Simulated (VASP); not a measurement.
# Ba5HfO2 (P-3m1) in VASP: further runs

Ba5HfO2 is run at these levels: PBE; tasks: single point, relaxation of cell and atoms.

All numbers are computed with VASP 6.6.1; they aren't measurements. Logs are shortened: lines on timing, memory, paths and dates and some standing lists are left out, and cuts for length are marked.

**1. The cell of the first run**

It takes space group P-3m1 (No. 164, trigonal). Conventional cell: a = 3.919 Å, b = 3.919 Å, c = 19.994 Å, α = 90.00°, β = 90.00°, γ = 120.00°. Within 3.7 Å of Ba (site symmetry -3m) lie 6 O at 2.84 Å. Ba (site symmetry 3m) has 3 O at 2.66 Å within 3.5 Å. Within 4.8 Å of Ba (site symmetry 3m) lie 3 Hf at 3.54 Å and 9 Ba at 3.92 to 4.73 Å. Hf (site symmetry -3m) has 6 Ba at 3.54 Å and 6 Hf at 3.92 Å within 4.7 Å. Within 3.5 Å of O (site symmetry 3m) lie 6 Ba at 2.66 to 2.84 Å.

**2. Single point, PBE**

Contents of INCAR:

```
SYSTEM = Ba5HfO2
ALGO = Normal
EDIFF = 1E-6
ENCUT = 520
GGA = PE
ISIF = 2
ISMEAR = 0
LASPH = .TRUE.
LCHARG = .FALSE.
LREAL = .FALSE.
LWAVE = .FALSE.
NBANDS = 46
NELM = 80
PREC = Accurate
SIGMA = 0.1
```

Contents of KPOINTS:

```
k-points
0
G
  12 12 2
  0 0 0
```

Contents of POSCAR:

```
Ba5HfO2
1.0
    3.9188918477      0.0000000000      0.0000000000
   -1.9594459238      3.3938598948      0.0000000000
    0.0000000000      0.0000000000     19.9938644849
Ba Hf O
5 1 2
Direct
    0.0000000000      0.0000000000      0.5000000000
    0.6666666667      0.3333333333      0.3438254198
    0.3333333333      0.6666666667      0.6561745802
    0.3333333333      0.6666666667      0.1362248073
    0.6666666667      0.3333333333      0.8637751927
    0.0000000000      0.0000000000      0.0000000000
    0.6666666667      0.3333333333      0.5861206028
    0.3333333333      0.6666666667      0.4138793972
```

Potentials or basis: VASP PAW PBE potentials, release 64 (Ba_sv, Hf_pv, O).

Launch:

```sh
cat potpaw_PBE.64/Ba_sv/POTCAR potpaw_PBE.64/Hf_pv/POTCAR potpaw_PBE.64/O/POTCAR > POTCAR
mpirun -np 1 vasp_std > vasp.out
```

OUTCAR:

```text
SYSTEM = Ba5HfO2
   EDIFF = 1E-6
   ENCUT = 520
   GGA = PE
   ISIF = 2
   ISMEAR = 0
   LASPH = .TRUE.
   LREAL = .FALSE.
   NELM = 80
   PREC = Accurate

 ion  position               nearest neighbor table
   1  0.000  0.000  0.500-   7 2.84   8 2.84   8 2.84   7 2.84   7 2.84   8 2.84   2 3.86   3 3.86
                             3 3.86   2 3.86   3 3.86   2 3.86
   2  0.667  0.333  0.344-   8 2.66   8 2.66   8 2.66   1 3.86   1 3.86   1 3.86   4 4.73   4 4.73
                             4 4.73
   3  0.333  0.667  0.656-   7 2.66   7 2.66   7 2.66   1 3.86   1 3.86   1 3.86   5 4.73   5 4.73
                             5 4.73
   4  0.333  0.667  0.136-   6 3.54   6 3.54   6 3.54   2 4.73   2 4.73   2 4.73
   5  0.667  0.333  0.864-   6 3.54   6 3.54   6 3.54   3 4.73   3 4.73   3 4.73
   6  0.000  0.000  0.000-   4 3.54   5 3.54   4 3.54   5 3.54   5 3.54   4 3.54
   7  0.667  0.333  0.586-   3 2.66   3 2.66   3 2.66   1 2.84   1 2.84   1 2.84
   8  0.333  0.667  0.414-   2 2.66   2 2.66   2 2.66   1 2.84   1 2.84   1 2.84

  LATTYP: Found a hexagonal cell.
 ALAT       =     3.9188918477
 C/A-ratio  =     5.1019179048

  Lattice vectors:

 A1 = (   3.9188918477,   0.0000000000,   0.0000000000)
 A2 = (  -1.9594459238,   3.3938598948,   0.0000000000)
 A3 = (   0.0000000000,   0.0000000000,  19.9938644849)

Analysis of symmetry for initial positions (statically):
=====================================================================
 Subroutine PRICEL returns:
 Original cell was already a primitive cell.

 Routine SETGRP: Setting up the symmetry group for a
 hexagonal supercell.

 Subroutine GETGRP returns: Found 12 space group operations
 (whereof 12 operations were pure point group operations)
 out of a pool of 24 trial point group operations.

The static configuration has the point symmetry D_3d.

Analysis of symmetry for dynamics (positions and initial velocities):
=====================================================================
 Subroutine PRICEL returns:
 Original cell was already a primitive cell.

 Routine SETGRP: Setting up the symmetry group for a
 hexagonal supercell.

 Subroutine GETGRP returns: Found 12 space group operations
 (whereof 12 operations were pure point group operations)
 out of a pool of 24 trial point group operations.

The dynamic configuration has the point symmetry D_3d.

 Subroutine INISYM returns: Found 12 space group operations
 (whereof 12 operations are pure point group operations),
 and found     1 'primitive' translations

[... 114 lines left out ...]
   POTIM  = 0.5000    time-step for ionic-motion
   TEBEG  =    0.0;   TEEND  =   0.0 temperature during run
   PSTRESS=    0.0 pullay stress
   NELECT =      72.0000    total number of electrons
   NUPDOWN=      -1.0000    fix difference up-down
   EMIN   =  10.00;   EMAX   =-10.00  energy-range for DOS
   EFERMI =   0.00;   METHOD = LEGACY
   ISMEAR =     0;   SIGMA  =   0.10  broadening in eV -4-tet -1-fermi 0-gaus
   EFERMI_NEDOS =   21; number of points for ismear=-14 and -15
   IALGO  =     38    algorithm
   IMIX   =      4    mixing-type and parameters
     AMIX     =   0.40;   BMIX     =  1.00
     AMIX_MAG =   1.60;   BMIX_MAG =  1.00
  volume/ion in A,a.u.               =      33.24       224.32
  Fermi-wavevector in a.u.,A,eV,Ry     =   1.059094  2.001397 15.261373  1.121679
  Thomas-Fermi vector in A             =   2.194427
   LORBIT       =      0    0 simple, 1 ext, 2 COOP (PROOUT), +10 PAW based schemes
   GGA     = PE    functional components
   LHFCALC =     F    Hartree Fock is set to
   AEXX    =    0.0000 exact exchange contribution
   IVDW    =     0    specifies the selected vdW correction
   LEPSILON=     F    determine dielectric tensor
   LRPA    =     F    only Hartree local field effects (RPA)
 non-spin polarized calculation
 Gauss-broadening in eV      SIGMA  =   0.10
  energy-cutoff  :      520.00
  volume of cell :      265.92
 maximum number of plane-waves:      7238
 NGX is ok and might be reduce to    30
   NGX = 15   NGY = 15   NGZ = 75

 number of electron      71.9999981 magnetization

 Free energy of the ion-electron system (eV)
  ---------------------------------------------------
  ext. energy  EPLUGINS =         0.00000000
  ---------------------------------------------------
  free energy    TOTEN  =       -36.81577267 eV

  energy without entropy =      -36.78534351  energy(sigma->0) =      -36.80055809

 E-fermi :   3.1660     XC(G=0):  -8.8193

 val. band max:        3.1637073563   @ k =   0.3333   0.0000   0.0000
 cond. band min:       3.1757404349   @ k =   0.3333   0.1667   0.5000
 fundamental gap:      0.0120330786
 Fermi energy:         3.1660118735

 k-point     1 :       0.0000    0.0000    0.0000
  band No.  band energies     occupation
      1     -28.3085      2.00000
      2     -28.3085      2.00000
      3     -28.2929      2.00000
      4     -25.6162      2.00000
      5     -25.5855      2.00000
      6     -25.2401      2.00000
[... 1165 lines left out ...]
     45       5.1764      0.00000
     46       5.3359      0.00000

 [... further k-points ...]

------------------------ aborting loop because EDIFF is reached ----------------------------------------

  FORCE on cell =-STRESS in cart. coord.  units (eV):
  Direction    XX          YY          ZZ          XY          YZ          ZX
  --------------------------------------------------------------------------------------
  -------------------------------------------------------------------------------------
  Total        1.2419499      1.2419499      1.1729933      0.0000000      0.0000000      0.0000000
  in kB        7.4827414      7.4827414      7.0672779      0.0000000      0.0000000      0.0000000
  external PRESSURE =       7.3442536 kB  Pullay stress =       0.0000000 kB

 VOLUME and BASIS-vectors are now :
 -----------------------------------------------------------------------------
  energy-cutoff  :      520.00
  volume of cell :      265.92
      direct lattice vectors                 reciprocal lattice vectors
     3.918891848  0.000000000  0.000000000     0.255174176  0.147324879  0.000000000
    -1.959445924  3.393859895  0.000000000     0.000000000  0.294649759  0.000000000
     0.000000000  0.000000000 19.993864485     0.000000000  0.000000000  0.050015343

 POSITION                                       TOTAL-FORCE (eV/Angst)
 -----------------------------------------------------------------------------------
      0.00000      0.00000      9.99693         0.000000      0.000000      0.000000
      1.95945      1.13129      6.87440         0.000000      0.000000     -0.181851
     -0.00000      2.26257     13.11947         0.000000      0.000000      0.181851
     -0.00000      2.26257      2.72366        -0.000000      0.000000      0.039963
      1.95945      1.13129     17.27020         0.000000     -0.000000     -0.039963
      0.00000      0.00000      0.00000         0.000000      0.000000      0.000000
      1.95945      1.13129     11.71882        -0.000000     -0.000000     -0.065575
     -0.00000      2.26257      8.27505        -0.000000      0.000000      0.065575
 -----------------------------------------------------------------------------------
    total drift:                                0.000000      0.000000      0.000000

  FREE ENERGIE OF THE ION-ELECTRON SYSTEM (eV)
  ---------------------------------------------------
  free  energy   TOTEN  =       -36.8157726717 eV

  energy  without entropy=      -36.7853435080  energy(sigma->0) =      -36.80055809
```

It took 17 min on 1 thread of Intel Xeon 8259CL, shared host; peak memory 0.64 GiB.

Results:

```
Free energy            : -36.8158 eV
Pressure               : 0.7 GPa
Largest force          : 0.182 eV/Å
Band gap on the k mesh : zero (bands 36 and 37 overlap by 0.30 eV)
```

Forces in eV/Å, atoms in the order of the input:
```
Ba   0.000  0.000  0.000
Ba   0.000  0.000 -0.182
Ba   0.000  0.000  0.182
Ba   0.000  0.000  0.040
Ba   0.000  0.000 -0.040
Hf   0.000  0.000  0.000
O    0.000  0.000 -0.066
O    0.000  0.000  0.066
```

Levels at points of the mesh, in eV from the Fermi level:
```csv
k point,band 32,band 33,band 34,band 35,band 36,band 37,band 38,band 39,band 40,band 41
"(0.00, 0.00, 0.00)",-3.75,-1.87,-1.58,-0.81,-0.36,0.87,0.87,0.90,1.11,1.25
"(0.50, 0.00, 0.00)",-2.02,-1.08,-0.74,-0.69,-0.39,-0.20,0.41,0.63,0.79,1.04
"(0.00, 0.00, 0.50)",-3.75,-1.93,-1.52,-0.63,-0.58,0.87,0.87,1.01,1.05,1.25
"(0.50, 0.00, 0.50)",-2.02,-1.08,-0.78,-0.59,-0.49,-0.18,0.46,0.70,0.70,0.96
```

Caveat: spin-orbit coupling is left out, which moves the levels of the heavy elements.

**3. Relaxation of cell and atoms, PBE**

Contents of INCAR:

```
SYSTEM = Ba5HfO2
ALGO = Fast ; EDIFF = 1E-6
EDIFFG = -0.01 ; ENCUT = 600
GGA = PE ; IBRION = 2
ISIF = 3 ; ISMEAR = 0
LASPH = .True. ; LCHARG = .False.
LREAL = .False. ; LWAVE = .False.
NELM = 60 ; NSW = 100
PREC = Accurate ; SIGMA = 0.1
```

Contents of KPOINTS:

```
k-points
0
Gamma
  12 12 2
  0 0 0
```

Contents of POSCAR:

```
Ba5HfO2
1.0
    3.9266935069      0.0000000000      0.0000000000
   -1.9633467534      3.4006163298      0.0000000000
    0.0000000000      0.0000000000     19.9194329099
Ba Hf O
5 1 2
Direct
    0.0000000000      0.0000000000      0.5000000000
    0.6666666667      0.3333333333      0.3431561751
    0.3333333333      0.6666666667      0.6568438249
    0.3333333333      0.6666666667      0.1376361288
    0.6666666667      0.3333333333      0.8623638712
    0.0000000000      0.0000000000      0.0000000000
    0.6666666667      0.3333333333      0.5860138451
    0.3333333333      0.6666666667      0.4139861549
```

Potentials or basis: VASP PAW PBE potentials, release 64 (Ba_sv, Hf_pv, O).

Launch:

```sh
cat potpaw_PBE.64/Ba_sv/POTCAR potpaw_PBE.64/Hf_pv/POTCAR potpaw_PBE.64/O/POTCAR > POTCAR
mpirun -np 1 vasp_std > vasp.out
```

OUTCAR:

```text
SYSTEM = Ba5HfO2
   EDIFF = 1E-6
   EDIFFG = -0.01
   ENCUT = 600
   GGA = PE
   IBRION = 2
   ISIF = 3
   ISMEAR = 0
   LASPH = .True.
   LREAL = .False.
   NELM = 60
   NSW = 100
   PREC = Accurate

 ion  position               nearest neighbor table
   1  0.000  0.000  0.500-   7 2.84   8 2.84   8 2.84   7 2.84   7 2.84   8 2.84   2 3.86   3 3.86
                             3 3.86   2 3.86   3 3.86   2 3.86
   2  0.667  0.333  0.343-   8 2.67   8 2.67   8 2.67   1 3.86   1 3.86   1 3.86   4 4.68   4 4.68
                             4 4.68
   3  0.333  0.667  0.657-   7 2.67   7 2.67   7 2.67   1 3.86   1 3.86   1 3.86   5 4.68   5 4.68
                             5 4.68
   4  0.333  0.667  0.138-   6 3.56   6 3.56   6 3.56   2 4.68   2 4.68   2 4.68
   5  0.667  0.333  0.862-   6 3.56   6 3.56   6 3.56   3 4.68   3 4.68   3 4.68
   6  0.000  0.000  0.000-   4 3.56   5 3.56   4 3.56   5 3.56   5 3.56   4 3.56
   7  0.667  0.333  0.586-   3 2.67   3 2.67   3 2.67   1 2.84   1 2.84   1 2.84
   8  0.333  0.667  0.414-   2 2.67   2 2.67   2 2.67   1 2.84   1 2.84   1 2.84

[... 547 lines left out ...]
 val. band max:        3.0647131877   @ k =   0.3333   0.0000   0.0000
 cond. band min:       3.1016739316   @ k =   0.3333   0.1667   0.5000
 fundamental gap:      0.0369607439
 Fermi energy:         3.0800552247

 k-point     1 :       0.0000    0.0000    0.0000
  band No.  band energies     occupation
      1     -28.4510      2.00000
      2     -28.4510      2.00000
      3     -28.4216      2.00000
      4     -25.7256      2.00000
      5     -25.7034      2.00000
      6     -25.3323      2.00000
[... 1093 lines left out ...]
     42       4.3140      0.00000
     43       4.5768      0.00000

 [... further k-points ...]

------------------------ aborting loop because EDIFF is reached ----------------------------------------

  FORCE on cell =-STRESS in cart. coord.  units (eV):
  Direction    XX          YY          ZZ          XY          YZ          ZX
  --------------------------------------------------------------------------------------
  -------------------------------------------------------------------------------------
  Total       -0.0092585     -0.0092585     -0.0082173     -0.0000000     -0.0000000      0.0000000
  in kB       -0.0548108     -0.0548108     -0.0486468     -0.0000000     -0.0000000      0.0000000
  external PRESSURE =      -0.0527562 kB  Pullay stress =       0.0000000 kB
[... 23 lines left out ...]
  FREE ENERGIE OF THE ION-ELECTRON SYSTEM (eV)
  ---------------------------------------------------
  free  energy   TOTEN  =       -36.8355829954 eV

  energy  without entropy=      -36.8067931394  energy(sigma->0) =      -36.82118807

 reached required accuracy - stopping structural energy minimisation
```

OSZICAR:

```text
N       E                     dE             d eps       ncg     rms          rms(c)
DAV:   1     0.606267700511E+03    0.60627E+03   -0.36203E+04  3284   0.165E+03
DAV:   2     0.712541145294E+01   -0.59914E+03   -0.58947E+03  4701   0.332E+02
DAV:   3    -0.427902355914E+02   -0.49916E+02   -0.49315E+02  4136   0.915E+01
DAV:   4    -0.448761194189E+02   -0.20859E+01   -0.20436E+01  5080   0.153E+01
[... 98 lines left out ...]
RMM:   4    -0.368355885894E+02    0.20192E-04   -0.69614E-05  3796   0.317E-02    0.104E-02
RMM:   5    -0.368355870303E+02    0.15591E-05   -0.25365E-05  3968   0.167E-02    0.152E-02
RMM:   6    -0.368355852631E+02    0.17673E-05   -0.38978E-06  2383   0.670E-03    0.945E-03
RMM:   7    -0.368355832881E+02    0.19750E-05   -0.18622E-06  2049   0.456E-03    0.144E-03
RMM:   8    -0.368355829954E+02    0.29273E-06   -0.67474E-07  1694   0.296E-03
   9 F= -.36835583E+02 E0= -.36821188E+02  d E =-.379191E-04
```

CONTCAR:

```text
Ba5HfO2
   1.00000000000000
     3.9475362478928253    0.0000000000003057   -0.0000000000000000
    -1.9737681238958829    3.4186666729833259    0.0000000000000000
    -0.0000000000000001    0.0000000000000000   20.0540968564023601
  Ba              Hf              O
     5     1     2
Direct
     0.0000000000000000    1.0000000000000000    0.5000000000000000
     0.6666666667000030    0.3333333332999970    0.3425071423558234
     0.3333333332999970    0.6666666667000030    0.6574928576441764
     0.3333333332999970    0.6666666667000030    0.1364734955115207
     0.6666666667000030    0.3333333332999970    0.8635265044884793
     0.0000000000000000    0.0000000000000000    0.0000000000000000
     0.6666666667000030    0.3333333332999970    0.5854517532562998
     0.3333333332999970    0.6666666667000030    0.4145482467437002

  0.00000000E+00  0.00000000E+00  0.00000000E+00
  0.00000000E+00  0.00000000E+00  0.00000000E+00
  0.00000000E+00  0.00000000E+00  0.00000000E+00
  0.00000000E+00  0.00000000E+00  0.00000000E+00
  0.00000000E+00  0.00000000E+00  0.00000000E+00
  0.00000000E+00  0.00000000E+00  0.00000000E+00
  0.00000000E+00  0.00000000E+00  0.00000000E+00
  0.00000000E+00  0.00000000E+00  0.00000000E+00
```

It took 1.8 h on 1 thread of Oxide Virtual Turin-like, shared host; peak memory 0.73 GiB.

What came out:

```yaml
Free_energy: -36.8356 eV
Relaxed_volume: 33.83 Å³/atom
Relaxed_cell: a = 3.948 Å, b = 3.948 Å, c = 20.054 Å, α = 90.00°, β = 90.00°, γ = 120.00°
Space_group_after_relaxing_to_0.1_Å: P-3m1 (No. 164)
Energy_gained_by_relaxing: 1.4 meV/atom
Ionic_steps: 9
Pressure_after_relaxing: 0.0 GPa
Largest_force_after_relaxing: 0.008 eV/Å
Band_gap_on_the_k_mesh: zero (bands 36 and 37 overlap by 0.28 eV)
```

Forces in eV/Å, atoms in the order of the input:
```
Ba   0.000  0.000  0.000
Ba   0.000  0.000  0.004
Ba   0.000  0.000 -0.004
Ba   0.000  0.000 -0.007
Ba   0.000  0.000  0.007
Hf   0.000  0.000  0.000
O    0.000  0.000  0.008
O    0.000  0.000 -0.008
```

Step by step:
| step | energy change (eV) | largest force (eV/Å) | pressure (GPa) | volume (Å³) |
| --- | --- | --- | --- | --- |
| 1 | 0.0000 | 0.1247 | 0.58 | 265.99 |
| 2 | -0.0094 | 0.0661 | -0.01 | 270.63 |
| 3 | -0.0094 | 0.0669 | -0.02 | 270.72 |
| 4 | -0.0100 | 0.0575 | -0.02 | 270.68 |
| 5 | -0.0111 | 0.0298 | 0.00 | 270.56 |
| 6 | -0.0106 | 0.0399 | 0.03 | 270.32 |
| 7 | -0.0113 | 0.0110 | 0.01 | 270.47 |
| 8 | -0.0113 | 0.0107 | 0.01 | 270.47 |
| 9 | -0.0113 | 0.0075 | -0.01 | 270.64 |

Final structure:
```
CELL_PARAMETERS angstrom
3.94754 0.00000 0.00000
-1.97377 3.41867 0.00000
0.00000 0.00000 20.05410
ATOMIC_POSITIONS crystal
Ba 0.00000 0.00000 0.50000
Ba 0.66667 0.33333 0.34251
Ba 0.33333 0.66667 0.65749
Ba 0.33333 0.66667 0.13647
Ba 0.66667 0.33333 0.86353
Hf 0.00000 0.00000 0.00000
O 0.66667 0.33333 0.58545
O 0.33333 0.66667 0.41455
```

Levels at points of the mesh, in eV from the Fermi level:
| k point | band 33 | band 34 | band 35 | band 36 | band 37 | band 38 | band 39 | band 40 |
| --- | --- | --- | --- | --- | --- | --- | --- | --- |
| (0.00, 0.00, 0.00) | -1.88 | -1.59 | -0.83 | -0.38 | 0.85 | 0.85 | 0.86 | 1.07 |
| (0.50, 0.00, 0.00) | -1.06 | -0.73 | -0.65 | -0.37 | -0.19 | 0.35 | 0.59 | 0.75 |
| (0.00, 0.00, 0.50) | -1.95 | -1.52 | -0.66 | -0.59 | 0.85 | 0.85 | 0.95 | 1.02 |
| (0.50, 0.00, 0.50) | -1.06 | -0.77 | -0.55 | -0.48 | -0.18 | 0.41 | 0.66 | 0.67 |

Caveat: spin-orbit coupling is left out, which moves the levels of the heavy elements.

The gap in the log of VASP goes by the Fermi energy; the results here count the filled bands.